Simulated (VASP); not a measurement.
# GaP (F-43m) in VASP: G0W0 quasiparticle levels with PBE

Aim: the G0W0 quasiparticle levels of GaP with PBE.

All numbers are computed with VASP 6.6.1; they aren't measurements. Logs are shortened: lines on timing, memory, paths and dates and some standing lists are left out, and cuts for length are marked.

**1. The cell of the first run**

It takes space group F-43m (No. 216, cubic). Conventional cell: a = 5.451 Å, b = 5.451 Å, c = 5.451 Å, α = 90.00°, β = 90.00°, γ = 90.00°. Ga (site symmetry -43m) has 4 P at 2.36 Å within 3.1 Å. P (site symmetry -43m) has 4 Ga at 2.36 Å within 3.1 Å.

**2. G0W0 quasiparticle levels, PBE**

Contents of POSCAR:

```
GaP
1.0
    0.0000000000      2.7253992990      2.7253992990
    2.7253992990      0.0000000000      2.7253992990
    2.7253992990      2.7253992990      0.0000000000
Ga P
1 1
Direct
    0.0000000000      0.0000000000      0.0000000000
    0.2500000000      0.2500000000      0.2500000000
```

Contents of INCAR.step1:

```
  ALGO = Normal
  EDIFF = 1E-8
  ENCUT = 500
  GGA = PE
  ISMEAR = 0
  LASPH = T
  LCHARG = F
  LREAL = F
  LWAVE = T
  NELM = 80
  PREC = Accurate
  SIGMA = 0.01
```

Contents of INCAR.step2:

```
  ALGO = Exact
  EDIFF = 1E-8
  ENCUT = 500
  GGA = PE
  ISMEAR = 0
  ISTART = 1
  LASPH = T
  LCHARG = F
  LOPTICS = T
  LREAL = F
  LWAVE = T
  NBANDS = 62
  NELM = 1
  PREC = Accurate
  SIGMA = 0.01
```

Contents of INCAR.step3:

```
  ALGO = EVGW0
  EDIFF = 1E-8
  ENCUT = 500
  ENCUTGW = 150.0
  GGA = PE
  ISMEAR = 0
  ISTART = 1
  LASPH = T
  LCHARG = F
  LREAL = F
  LWAVE = F
  NBANDS = 62
  NBANDSGW = 17
  NELMGW = 1
  NOMEGA = 48
  PREC = Accurate
  PRECFOCK = Fast
  SIGMA = 0.01
```

Contents of KPOINTS:

```
k-points
0
Gamma
  8 8 8
```

Potentials or basis: VASP PAW PBE potentials, release 64 (Ga_d_GW, P_GW).

Launch:

```sh
cat potpaw_PBE.64/Ga_d_GW/POTCAR potpaw_PBE.64/P_GW/POTCAR > POTCAR
cp INCAR.step1 INCAR
mpirun -np 1 vasp_std > vasp.out
cp INCAR.step2 INCAR
mpirun -np 1 vasp_std > vasp.out
cp INCAR.step3 INCAR
mpirun -np 1 vasp_std > vasp.out
```

OUTCAR:

```text
EDIFF = 1E-8
   ENCUT = 500
   ENCUTGW = 150.0
   GGA = PE
   ISMEAR = 0
   ISTART = 1
   LASPH = T
   LREAL = F
   NELMGW = 1
   PREC = Accurate
   PRECFOCK = Fast

 ion  position               nearest neighbor table
   1  0.000  0.000  0.000-   2 2.36   2 2.36   2 2.36   2 2.36
   2  0.250  0.250  0.250-   1 2.36   1 2.36   1 2.36   1 2.36

  LATTYP: Found a face centered cubic cell.
 ALAT       =     5.4507985980

  Lattice vectors:

 A1 = (   0.0000000000,   2.7253992990,   2.7253992990)
 A2 = (   2.7253992990,   0.0000000000,   2.7253992990)
 A3 = (   2.7253992990,   2.7253992990,   0.0000000000)

Analysis of symmetry for initial positions (statically):
=====================================================================
 Subroutine PRICEL returns:
 Original cell was already a primitive cell.

 Routine SETGRP: Setting up the symmetry group for a
 face centered cubic supercell.

 Subroutine GETGRP returns: Found 24 space group operations
 (whereof 24 operations were pure point group operations)
 out of a pool of 48 trial point group operations.

The static configuration has the point symmetry T_d .

Analysis of symmetry for dynamics (positions and initial velocities):
=====================================================================
 Subroutine PRICEL returns:
 Original cell was already a primitive cell.

 Routine SETGRP: Setting up the symmetry group for a
 face centered cubic supercell.

 Subroutine GETGRP returns: Found 24 space group operations
 (whereof 24 operations were pure point group operations)
 out of a pool of 48 trial point group operations.

The dynamic configuration has the point symmetry T_d .

 Subroutine INISYM returns: Found 24 space group operations
 (whereof 24 operations are pure point group operations),
 and found     1 'primitive' translations

----------------------------------------------------------------------------------------

                                     Primitive cell

  volume of cell :      40.4874

  direct lattice vectors                    reciprocal lattice vectors
     0.000000000  2.725399299  2.725399299    -0.183459356  0.183459356  0.183459356
     2.725399299  0.000000000  2.725399299     0.183459356 -0.183459356  0.183459356
     2.725399299  2.725399299  0.000000000     0.183459356  0.183459356 -0.183459356
[... 44 lines left out ...]
  0.375000  0.000000  0.000000      8.000000
  0.500000  0.000000  0.000000      4.000000
  0.125000  0.125000  0.000000      6.000000
[... 16 lines left out ...]
  0.500000  0.250000  0.125000     48.000000
 -0.375000  0.250000  0.125000     24.000000
 [... further k-points ...]
   k-points           NKPTS =     29   k-points in BZ     NKDIM =    512   number of bands    NBANDS=     62
   number of dos      NEDOS =    301   number of ions     NIONS =      2
   total plane-waves  NPLWV =  21952
   dimension x,y,z NGX =    28 NGY =   28 NGZ =   28
   dimension x,y,z NGXF=    56 NGYF=   56 NGZF=   56
   ions per type =               1   1
   NGX,Y,Z   is equivalent  to a cutoff of  12.08, 12.08, 12.08 a.u.
   NGXF,Y,Z  is equivalent  to a cutoff of  24.15, 24.15, 24.15 a.u.
 SYSTEM =  unknown system
   PREC   = accura    normal or accurate (medium, high low for compatibility)
   ISTART =      1    job   : 0-new  1-cont  2-samecut
   ICHARG =      0    charge: 1-file 2-atom 10-const
   ISPIN  =      1    spin polarized calculation?
   LNONCOLLINEAR =      F non collinear calculations
   LSORBIT =      F    spin-orbit coupling
   LASPH  =      T    aspherical Exc in radial PAW
   ENCUT  =  500.0 eV  36.75 Ry    6.06 a.u.   7.03  7.03  7.03*2*pi/ulx,y,z
   NELM   =     60;   NELMIN=  2; NELMDL=  0     # of ELM steps
   EDIFF  = 0.1E-07   stopping-criterion for ELM
   LREAL  =      F    real-space projection
   EDIFFG = 0.1E-06   stopping-criterion for IOM
   NSW    =      0    number of steps for IOM
   IBRION =     -1    ionic relax: 0-MD 1-quasi-New 2-CG
   NFREE  =      0    steps in history (QN), initial steepest desc. (CG)
   ISIF   =      0    stress and relaxation
   ISYM   =      3    0-nonsym 1-usesym 2-fastsym
   POTIM  = 0.5000    time-step for ionic-motion
   TEBEG  =    0.0;   TEEND  =   0.0 temperature during run
   PSTRESS=    0.0 pullay stress
   NELECT =      18.0000    total number of electrons
   NUPDOWN=      -1.0000    fix difference up-down
   EMIN   =  10.00;   EMAX   =-10.00  energy-range for DOS
   EFERMI =   0.00;   METHOD = LEGACY
   ISMEAR =     0;   SIGMA  =   0.01  broadening in eV -4-tet -1-fermi 0-gaus
   EFERMI_NEDOS =   21; number of points for ismear=-14 and -15
   IALGO  =     38    algorithm
   IMIX   =      4    mixing-type and parameters
     AMIX     =   0.40;   BMIX     =  1.00
     AMIX_MAG =   1.60;   BMIX_MAG =  1.00
  volume/ion in A,a.u.               =      20.24       136.61
  Fermi-wavevector in a.u.,A,eV,Ry     =   1.249469  2.361154 21.241049  1.561173
  Thomas-Fermi vector in A             =   2.383508
   LORBIT       =      0    0 simple, 1 ext, 2 COOP (PROOUT), +10 PAW based schemes
   GGA     = PE    functional components
   LHFCALC =     T    Hartree Fock is set to
   PRECFOCK=fast      Normal, Fast or Accurate (Low or Medium for compatibility)
   ENCUT4O =  -1.0   cutoff for four orbital integrals eV
   NKREDX  =     1    reduce k-point grid by
   NKREDY  =     1    reduce k-point grid by
   NKREDZ  =     1    reduce k-point grid by
   AEXX    =    1.0000 exact exchange contribution
   HFSCREEN=    0.0000 screening length (either q_TF or 0.3 A-1)
   HFSCREENC=   0.0000 screening length for correlation (either q_TF or 0.3 A-1)
   ENCUTFOCK=  -1.0 apply spherical cutoff to Coloumb kernel
   IVDW    =     0    specifies the selected vdW correction
   LEPSILON=     F    determine dielectric tensor
   LRPA    =     F    only Hartree local field effects (RPA)
   LRPAFORCE           =     F    calculate RPA forces
   ENCUTGW             = 150.0    cutoff for response function in eV
   ENCUTGWSOFT         = 120.0    soft cutoff for Coulomb kernel in GW response function in eV
   ENCUTLF             =  -1.0    cutoff for local field effects
   NELMGW              =     1    number of iterations in solving QP/BSE equation
   NELMHF              =     1    number of iterations in the inner HF iteration
   NKREDLFX            =     1    NKREDLFY  =   1   NKREDLFZ  =   1
 non-spin polarized calculation
 Gauss-broadening in eV      SIGMA  =   0.01
  energy-cutoff  :      500.00
  volume of cell :       40.49
 maximum number of plane-waves:      1056
  NGX = 16; NGY = 16; NGZ = 16
   NGX = 13   NGY = 13   NGZ = 13
 maximum number of plane-waves:       176

 QP shifts <psi_nk| G(iteration)W_0 |psi_nk>: iteration 1
 for sc-GW calculations column KS-energies equals QP-energies in previous step
 and V_xc(KS)=  KS-energies - (<T + V_ion + V_H > + <T+V_H+V_ion>^1  + <V_x>^1)

 k-point   1 :       0.0000    0.0000    0.0000
  band No.  KS-energies  QP-energies   sigma(KS)   V_xc(KS)     V^pw_x(r,r')   Z            occupation Imag(sigma)

      1     -10.1881     -12.5104     -25.1078     -21.6800     -34.9934       0.6775       2.0000       0.2298
      2     -10.1881     -12.5104     -25.1078     -21.6800     -34.9934       0.6775       2.0000       0.2298
      3     -10.1881     -12.5104     -25.1078     -21.6800     -34.9934       0.6775       2.0000       0.2298
      4     -10.0887     -12.4554     -25.2784     -21.8049     -35.1359       0.6814       2.0000       0.1878
      5     -10.0887     -12.4554     -25.2784     -21.8049     -35.1359       0.6814       2.0000       0.1878
      6      -8.1337      -8.4628     -11.8833     -11.3655     -18.6867       0.6356       2.0000       1.0458
[... 480 lines left out ...]
      4     -10.0942     -12.4533     -25.2574     -21.7904     -35.1193       0.6804       2.0000       0.1909
      5     -10.0820     -12.4517     -25.2900     -21.8188     -35.1582       0.6827       2.0000       0.1887
      6      -5.6652      -6.0707     -13.1640     -12.5697     -19.2092       0.6823       2.0000       0.7678
[... 9 lines left out ...]
     16      16.8178      17.2507     -10.0337     -10.6167      -3.9789       0.7424       0.0000      -0.5826
     17      17.6025      17.9242      -9.4261      -9.8564      -3.3795       0.7476       0.0000      -0.6440

 [... further k-points ...]
```

Run time: 46 min. Hardware: 1 thread of Intel Xeon 8259CL, shared host; peak memory 1.2 GiB.

What came out:

| Quantity | Value |
| --- | --- |
| Quasiparticle gap | 2.10 eV |
| Least direct quasiparticle gap | 2.75 eV |
| Band gap of the starting levels on the mesh | 1.64 eV |
| Least direct gap of the starting levels on the mesh | 1.82 eV |

Caveat: bands, screening cutoff and mesh are small and nothing is extrapolated, so the quasiparticle values aren't converged.
